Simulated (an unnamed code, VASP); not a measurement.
# Two plane-wave programs on PN

```
P N
1.0
     2.72451    0.00000    0.00000
     0.00000    2.72451    0.00000
     0.00000    0.00000    3.89742
P N
1 1
Direct
  0.00000 0.00000 0.00000
  0.50000 0.50000 0.50000
```

Change from the starting cell: species swapped into the TiIn type (P4/mmm, No. 123).

Alike in both runs: task relaxation of cell and atoms; functional PBE; dispersion D3(BJ); k mesh 6 × 6 × 4; occupations gaussian, width 0.1 eV; no spin polarisation.

```csv
,VASP,unnamed code
version,VASP 6.6.1,unnamed code
potentials or method,"VASP PAW PBE potentials, release 64 (P, N)","scalar-relativistic, plane waves, PAW"
plane-wave cutoff (eV),600,420
valence electrons in the cell,10,10
```

The unnamed code gave:

* gap on the k mesh at the Fermi level, each at its own relaxed structure (eV): none
* relaxed volume (Å³/atom): 9.30
* relaxed length of the cell vector where the two differ most in proportion (Å): 2.616

Q: Which values does VASP return?

A: gap on the k mesh at the Fermi level, each at its own relaxed structure (eV): none; relaxed volume (Å³/atom): 9.29; relaxed length of the cell vector where the two differ most in proportion (Å): 2.615.

A gap of «none» marks a metal or a gap that the smearing closes. The unnamed code's warnings: dispersion switch in reach.

The k mesh is coarse, so the values compare programs but aren't converged. Noted on VASP's run: the volume moved by over 15 %.

How long it took:

|  | VASP | unnamed code |
| --- | --- | --- |
| wall time | not given | 17 s |
| run on | 1 core | 1 thread |
| processor | Intel Xeon 8259CL | Arm Neoverse N1 |
| launch command | `mpirun -np 1 vasp_std > vasp.out` | `dft run input.yaml --threads 1 --pin off --max-ram 2560MiB --backend cpu --events-out ev --progress --plain --runs-dir out` |

Each time is that of a single run on a shared host, so it is rough. The unnamed code's time covers its whole relaxation, of 13 steps. The unnamed code was a development build. These times show the scale of the cost.
